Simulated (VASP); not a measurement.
# CdS (F-43m) in VASP: single point with PBEsol

Aim: the single point of CdS with PBEsol.

Program: VASP 6.6.1. These are calculated values, not measurements. Logs are shortened: lines on timing, memory, paths and dates and some standing lists are left out, and cuts for length are marked.

### Step 1. The cell of the first run

It takes space group F-43m (No. 216, cubic). Conventional cell: a = 5.824 Å, b = 5.824 Å, c = 5.824 Å, α = 90.00°, β = 90.00°, γ = 90.00°. Cd (site symmetry -43m) has 4 S at 2.52 Å within 3.3 Å. S (site symmetry -43m) has 4 Cd at 2.52 Å within 3.3 Å.

### Step 2. Single point, PBEsol

INCAR

```
  PREC = Accurate
  ENCUT = 520
  EDIFF = 1E-7
  ISMEAR = 0
  SIGMA = 0.02
  LREAL = Auto
  LASPH = T
  NELM = 60
  ALGO = Normal
  ISIF = 2
  LWAVE = F
  LCHARG = T
  GGA = PS
  LELF = T
  LVHAR = T
  NBANDS = 166
  ISYM = 0
```

KPOINTS

```
Automatic mesh
0
Gamma
  2 2 2
  0.5 0.5 0.5
```

POSCAR

```
CdS
1.0
   -5.8241960529      5.8241960529     -5.8241960529
    5.8241960529     -5.8241960529     -5.8241960529
   -5.8241960529     -5.8241960529      5.8241960529
Cd S
16 16
Direct
    0.5000000000      0.2500000000      0.2500000000
    0.2500000000      0.2500000000      0.5000000000
    0.0000000000      0.2500000000      0.7500000000
    0.7500000000      0.0000000000      0.2500000000
    0.7500000000      0.2500000000      0.0000000000
    0.5000000000      0.0000000000      0.5000000000
    0.2500000000      0.0000000000      0.7500000000
    0.0000000000      0.7500000000      0.2500000000
    1.0000000000      1.0000000000      1.0000000000
    0.7500000000      0.7500000000      0.5000000000
    0.5000000000      0.7500000000      0.7500000000
    0.2500000000      0.5000000000      0.2500000000
    0.2500000000      0.7500000000      0.0000000000
    0.0000000000      0.5000000000      0.5000000000
    0.7500000000      0.5000000000      0.7500000000
    0.5000000000      0.5000000000      0.0000000000
    0.5000000000      0.0000000000      0.2500000000
    0.2500000000      0.0000000000      0.5000000000
    0.0000000000      0.0000000000      0.7500000000
    0.7500000000      0.7500000000      0.2500000000
    0.7500000000      0.0000000000      0.0000000000
    0.5000000000      0.7500000000      0.5000000000
    0.2500000000      0.7500000000      0.7500000000
    0.0000000000      0.5000000000      0.2500000000
    0.0000000000      0.7500000000      0.0000000000
    0.7500000000      0.5000000000      0.5000000000
    0.5000000000      0.5000000000      0.7500000000
    0.2500000000      0.2500000000      0.2500000000
    0.2500000000      0.5000000000      0.0000000000
    0.0000000000      0.2500000000      0.5000000000
    0.7500000000      0.2500000000      0.7500000000
    0.5000000000      0.2500000000      0.0000000000
```

Potentials or basis: VASP PAW PBE potentials, release 64 (Cd, S).

Run with:

```
cat potpaw_PBE.64/Cd/POTCAR potpaw_PBE.64/S/POTCAR > POTCAR
mpirun -np 1 vasp_std > vasp.out
```

OUTCAR:

```text
PREC = Accurate
   ENCUT = 520
   EDIFF = 1E-7
   ISMEAR = 0
   LREAL = Auto
   LASPH = T
   NELM = 60
   ISIF = 2
   GGA = PS
   ISYM = 0

 ion  position               nearest neighbor table
   1  0.500  0.250  0.250-  17 2.52  26 2.52  28 2.52  32 2.52
   2  0.250  0.250  0.500-  18 2.52  27 2.52  28 2.52  30 2.52
   3  0.000  0.250  0.750-  19 2.52  29 2.52  30 2.52  31 2.52
   4  0.750  0.000  0.250-  17 2.52  20 2.52  21 2.52  30 2.52
   5  0.750  0.250  0.000-  21 2.52  24 2.52  31 2.52  32 2.52
   6  0.500  0.000  0.500-  17 2.52  18 2.52  22 2.52  31 2.52
[... 24 lines left out ...]
  31  0.750  0.250  0.750-   3 2.52   5 2.52   6 2.52  15 2.52
  32  0.500  0.250  0.000-   1 2.52   5 2.52   7 2.52  16 2.52

IMPORTANT INFORMATION: All symmetrisations will be switched off!
NOSYMM: (Re-)initialisation of all symmetry stuff for point group C_1.

----------------------------------------------------------------------------------------

                                     Primitive cell

  volume of cell :     790.2563

  direct lattice vectors                    reciprocal lattice vectors
    -5.824196053  5.824196053 -5.824196053    -0.085848758  0.000000000 -0.085848758
     5.824196053 -5.824196053 -5.824196053     0.000000000 -0.085848758 -0.085848758
    -5.824196053 -5.824196053  5.824196053    -0.085848758 -0.085848758  0.000000000

  length of vectors
    10.087803477 10.087803477 10.087803477     0.121408478  0.121408478  0.121408478

  position of ions in fractional coordinates (direct lattice)
     0.500000000  0.250000000  0.250000000
     0.250000000  0.250000000  0.500000000
     0.000000000  0.250000000  0.750000000
     0.750000000  0.000000000  0.250000000
     0.750000000  0.250000000  0.000000000
     0.500000000  0.000000000  0.500000000
[... 24 lines left out ...]
     0.750000000  0.250000000  0.750000000
     0.500000000  0.250000000  0.000000000

  ion indices of the primitive-cell ions
   primitive index   ion index
                 1           1
                 2           2
                 3           3
                 4           4
                 5           5
                 6           6
[... 24 lines left out ...]
                31          31
                32          32

----------------------------------------------------------------------------------------

 KPOINTS: Automatic mesh

Automatic generation of k-mesh.
 Grid dimensions read from file:
 generate k-points for:    2    2    2

 Generating k-lattice:

  Cartesian coordinates                     Fractional coordinates (reciprocal lattice)
    -0.042924379  0.000000000 -0.042924379     0.500000000  0.000000000  0.000000000
     0.000000000 -0.042924379 -0.042924379     0.000000000  0.500000000  0.000000000
    -0.042924379 -0.042924379  0.000000000     0.000000000  0.000000000  0.500000000

  Length of vectors
     0.060704239  0.060704239  0.060704239

  Shift w.r.t. Gamma in fractional coordinates (k-lattice)
     0.500000000  0.500000000  0.500000000

 Subroutine IBZKPT returns following result:
 ===========================================

 Found      4 irreducible k-points:

 Following reciprocal coordinates:
            Coordinates               Weight
  0.250000  0.250000  0.250000      2.000000
 -0.250000  0.250000  0.250000      2.000000
  0.250000 -0.250000  0.250000      2.000000
  0.250000  0.250000 -0.250000      2.000000
   k-points           NKPTS =      4   k-points in BZ     NKDIM =      4   number of bands    NBANDS=    166
   number of dos      NEDOS =    301   number of ions     NIONS =     32
   total plane-waves  NPLWV = 512000
   dimension x,y,z NGX =    80 NGY =   80 NGZ =   80
   dimension x,y,z NGXF=   160 NGYF=  160 NGZF=  160
   ions per type =              16  16
   NGX,Y,Z   is equivalent  to a cutoff of  13.18, 13.18, 13.18 a.u.
   NGXF,Y,Z  is equivalent  to a cutoff of  26.37, 26.37, 26.37 a.u.
 SYSTEM =  unknown system
   PREC   = accura    normal or accurate (medium, high low for compatibility)
   ISTART =      0    job   : 0-new  1-cont  2-samecut
   ICHARG =      2    charge: 1-file 2-atom 10-const
   ISPIN  =      1    spin polarized calculation?
   LNONCOLLINEAR =      F non collinear calculations
   LSORBIT =      F    spin-orbit coupling
   LASPH  =      T    aspherical Exc in radial PAW
   ENCUT  =  520.0 eV  38.22 Ry    6.18 a.u.  18.76 18.76 18.76*2*pi/ulx,y,z
   NELM   =     60;   NELMIN=  2; NELMDL= -5     # of ELM steps
   EDIFF  = 0.1E-06   stopping-criterion for ELM
   LREAL  =      T    real-space projection
   EDIFFG = 0.1E-05   stopping-criterion for IOM
   NSW    =      0    number of steps for IOM
   IBRION =     -1    ionic relax: 0-MD 1-quasi-New 2-CG
   NFREE  =      0    steps in history (QN), initial steepest desc. (CG)
   ISIF   =      2    stress and relaxation
   ISYM   =      0    0-nonsym 1-usesym 2-fastsym
   POTIM  = 0.5000    time-step for ionic-motion
   TEBEG  =    0.0;   TEEND  =   0.0 temperature during run
   PSTRESS=    0.0 pullay stress
   NELECT =     288.0000    total number of electrons
   NUPDOWN=      -1.0000    fix difference up-down
   EMIN   =  10.00;   EMAX   =-10.00  energy-range for DOS
   EFERMI =   0.00;   METHOD = LEGACY
   ISMEAR =     0;   SIGMA  =   0.02  broadening in eV -4-tet -1-fermi 0-gaus
   EFERMI_NEDOS =   21; number of points for ismear=-14 and -15
   IALGO  =     38    algorithm
   IMIX   =      4    mixing-type and parameters
     AMIX     =   0.40;   BMIX     =  1.00
     AMIX_MAG =   1.60;   BMIX_MAG =  1.00
  volume/ion in A,a.u.               =      24.70       166.65
  Fermi-wavevector in a.u.,A,eV,Ry     =   1.169364  2.209777 18.604768  1.367412
  Thomas-Fermi vector in A             =   2.305838
   LORBIT       =      0    0 simple, 1 ext, 2 COOP (PROOUT), +10 PAW based schemes
   GGA     = PS    functional components
   LHFCALC =     F    Hartree Fock is set to
   AEXX    =    0.0000 exact exchange contribution
   IVDW    =     0    specifies the selected vdW correction
   LEPSILON=     F    determine dielectric tensor
   LRPA    =     F    only Hartree local field effects (RPA)
 non-spin polarized calculation
 Gauss-broadening in eV      SIGMA  =   0.02
  energy-cutoff  :      520.00
  volume of cell :      790.26
 maximum number of plane-waves:     21292
 NGX is ok and might be reduce to    80

 number of electron     287.9999923 magnetization

 Free energy of the ion-electron system (eV)
  ---------------------------------------------------
  ext. energy  EPLUGINS =         0.00000000
  ---------------------------------------------------
  free energy    TOTEN  =      -109.05343597 eV

  energy without entropy =     -109.05343597  energy(sigma->0) =     -109.05343597

 E-fermi :   1.0433     XC(G=0):  -9.3999

 val. band max:        0.9132057236   @ k =   0.2500   0.2500  -0.2500
 cond. band min:       3.4449082614   @ k =   0.2500   0.2500  -0.2500
 fundamental gap:      2.5317025378
 Fermi energy:         1.0433148698

 k-point     1 :       0.2500    0.2500    0.2500
  band No.  band energies     occupation
      1     -10.9423      2.00000
      2     -10.9423      2.00000
      3     -10.9423      2.00000
      4     -10.9423      2.00000
      5     -10.6538      2.00000
      6     -10.6538      2.00000
[... 148 lines left out ...]
    155       5.3540      0.00000
    156       5.3540      0.00000

 k-point     2 :      -0.2500    0.2500    0.2500
  band No.  band energies     occupation
      1     -11.0777      2.00000
      2     -10.8271      2.00000
      3     -10.8271      2.00000
      4     -10.8271      2.00000
      5     -10.8271      2.00000
      6     -10.7226      2.00000
[... 148 lines left out ...]
    155       5.3592      0.00000
    156       5.3592      0.00000

 k-point     3 :       0.2500   -0.2500    0.2500
  band No.  band energies     occupation
      1     -11.0777      2.00000
      2     -10.8271      2.00000
      3     -10.8271      2.00000
      4     -10.8271      2.00000
      5     -10.8271      2.00000
      6     -10.7226      2.00000
[... 148 lines left out ...]
    155       5.3592      0.00000
    156       5.3592      0.00000

 k-point     4 :       0.2500    0.2500   -0.2500
  band No.  band energies     occupation
      1     -11.0777      2.00000
      2     -10.8271      2.00000
      3     -10.8271      2.00000
      4     -10.8271      2.00000
      5     -10.8271      2.00000
      6     -10.7226      2.00000
[... 148 lines left out ...]
    155       5.3592      0.00000
    156       5.3592      0.00000
 [bands above 156 left out]

------------------------ aborting loop because EDIFF is reached ----------------------------------------

  FORCE on cell =-STRESS in cart. coord.  units (eV):
  Direction    XX          YY          ZZ          XY          YZ          ZX
  --------------------------------------------------------------------------------------
  -------------------------------------------------------------------------------------
  Total        2.0609900      2.0609667      2.0609882     -0.0000514     -0.0000235     -0.0000078
  in kB        4.1784818      4.1784347      4.1784782     -0.0001043     -0.0000477     -0.0000157
  external PRESSURE =       4.1784649 kB  Pullay stress =       0.0000000 kB

 VOLUME and BASIS-vectors are now :
 -----------------------------------------------------------------------------
  energy-cutoff  :      520.00
  volume of cell :      790.26
      direct lattice vectors                 reciprocal lattice vectors
    -5.824196053  5.824196053 -5.824196053    -0.085848758  0.000000000 -0.085848758
     5.824196053 -5.824196053 -5.824196053     0.000000000 -0.085848758 -0.085848758
    -5.824196053 -5.824196053  5.824196053    -0.085848758 -0.085848758  0.000000000

 POSITION                                       TOTAL-FORCE (eV/Angst)
 -----------------------------------------------------------------------------------
     -2.91210      0.00000     -2.91210         0.000000      0.000002      0.000003
     -2.91210     -2.91210      0.00000         0.000002      0.000001      0.000003
     -2.91210     -5.82420      2.91210         0.000003      0.000002      0.000004
     -5.82420      2.91210     -2.91210         0.000002      0.000001      0.000002
     -2.91210      2.91210     -5.82420         0.000002     -0.000000      0.000003
     -5.82420      0.00000      0.00000         0.000004      0.000004      0.000004
[... 24 lines left out ...]
     -7.28025     -1.45605     -1.45605        -0.000003     -0.000002     -0.000003
     -1.45605      1.45605     -4.36815        -0.000003     -0.000001     -0.000003
 -----------------------------------------------------------------------------------
    total drift:                               -0.000006     -0.000009     -0.000002

  FREE ENERGIE OF THE ION-ELECTRON SYSTEM (eV)
  ---------------------------------------------------
  free  energy   TOTEN  =      -109.0534359714 eV

  energy  without entropy=     -109.0534359714  energy(sigma->0) =     -109.05343597
```

Wall time 44 min (1 thread of Oxide Virtual Turin-like, shared host); peak memory 1.1 GiB.

What came out:

- Free energy: -109.0534 eV
- Pressure: 0.4 GPa
- Band gap on the k mesh: 2.53 eV

Levels at points of the mesh, in eV from the valence-band top:
```tsv
k point	band 140	band 141	band 142	band 143	band 144	band 145	band 146	band 147	band 148	band 149
(0.25, 0.25, 0.25)	-0.07	-0.07	-0.07	-0.07	-0.07	3.01	3.01	3.01	3.01	4.44
```

Caveat: the PAW data sets were made with another functional, which shifts forces and pressure a little; a shifted mesh leaves out Γ, where band edges can lie.
